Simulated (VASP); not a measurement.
## W4S7: single point with PBE+D3(BJ)

W4S7, a slab with vacuum:

```
S W
1.0
     6.32118    0.00000    0.00000
    -3.16059    5.47431    0.00000
     0.00000    0.00000   21.15148
S W
7 4
Cartesian
  1.5803 0.9124 8.9767
  -0.0294 3.6326 9.0166
  4.7409 0.9464 9.0166
  3.1900 3.6326 9.0166
  0.0078 3.6540 12.1450
  4.7409 0.9034 12.1450
  3.1528 3.6540 12.1450
  0.0439 1.7994 10.5739
  -1.5803 4.6126 10.5739
  3.1167 1.7994 10.5739
  1.5803 4.5619 10.5741
```

This cell differs from its parent crystal: atoms taken out.

* Program: VASP 6.6.1
* Task: single point
* Functional: PBE
* Dispersion: D3(BJ)
* Potentials or basis: VASP PAW PBE potentials, release 64 (S, W_sv)
* Cutoff: 520 eV
* k mesh: 12 × 12 × 1
* Occupations: gaussian, width 0.05 eV
* Spin: no spin polarisation

```json
{
 "Largest force": "0.021 eV/Å",
 "Band gap on the k mesh": "0.85 eV (least direct gap 1.04 eV)",
 "Dispersion energy per atom": "-0.289 eV"
}
```

Forces in eV/Å, atoms in the order of the input:
```
S    0.000  0.000 -0.004
S   -0.002 -0.001 -0.002
S    0.000  0.002 -0.002
S    0.002 -0.001 -0.002
S    0.004  0.002  0.011
S    0.000 -0.005  0.011
S   -0.004  0.002  0.011
W    0.001  0.000 -0.015
W    0.000  0.001 -0.015
W   -0.001  0.000 -0.015
W    0.000  0.000  0.021
```

Levels at points of the mesh, in eV from the valence-band top:
```
           k point  band 46  band 47  band 48  band 49  band 50  band 51  band 52  band 53
(0.00, 0.00, 0.00)    -0.95    -0.95    -0.44     0.00     1.39     1.39     2.82     2.82
(0.50, 0.00, 0.00)    -1.07    -0.88    -0.78    -0.41     0.92     1.46     2.19     2.35
```

Wall time 25 min on 1 thread of Oxide Virtual Turin-like Processor, on a shared host, peak memory 1 GiB.

Caveat: the cell differs from its parent crystal (atoms taken out); spin-orbit coupling is left out, which moves the levels of the heavy elements.
